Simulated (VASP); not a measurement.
BP, 2 atoms in the cell. It takes space group F-43m (No. 216, cubic). Conventional cell: a = 4.537 Å, b = 4.537 Å, c = 4.537 Å, α = 90.00°, β = 90.00°, γ = 90.00°. Within 2.6 Å of B (site symmetry -43m) lie 4 P at 1.96 Å. P (site symmetry -43m) has 4 B at 1.96 Å within 2.6 Å. 

```yaml
Program: VASP 6.6.1
Task: G0W0 quasiparticle levels
Functional: PBE
Potentials_or_basis: VASP PAW PBE potentials, release 64 (B_GW, P_GW)
Cutoff: 500 eV
k_mesh: 4 × 4 × 4
Occupations: gaussian, width 0.01 eV
Spin: no spin polarisation
Dipole_correction: no
GW_scheme: G0W0
GW_iterations: 1
Cutoff_of_the_response_function: 60
Frequency_points: 48
Empty_bands: 30
Further_INCAR_settings: ALGO = EVGW0; EDIFF = 1e-08; NBANDS = 34
```

Potentials or basis: VASP PAW PBE potentials, release 64 (B_GW, P_GW).

Launch:

```console
$ cat potpaw_PBE.64/B_GW/POTCAR potpaw_PBE.64/P_GW/POTCAR > POTCAR
$ cp INCAR.step1 INCAR
$ mpirun -np 1 vasp_std > vasp.out
$ cp INCAR.step2 INCAR
$ mpirun -np 1 vasp_std > vasp.out
$ cp INCAR.step3 INCAR
$ mpirun -np 1 vasp_std > vasp.out
```

Hardware: 1 thread of Intel(R) Xeon(R) Platinum 8488C (Sapphire Rapids) (shared host).

Question: Estimate the wall time of this run.

Answer: Run time: 26 s on 1 thread of Intel(R) Xeon(R) Platinum 8488C (Sapphire Rapids) (shared host), peak memory 0.2 GiB. Counts: k points 8.
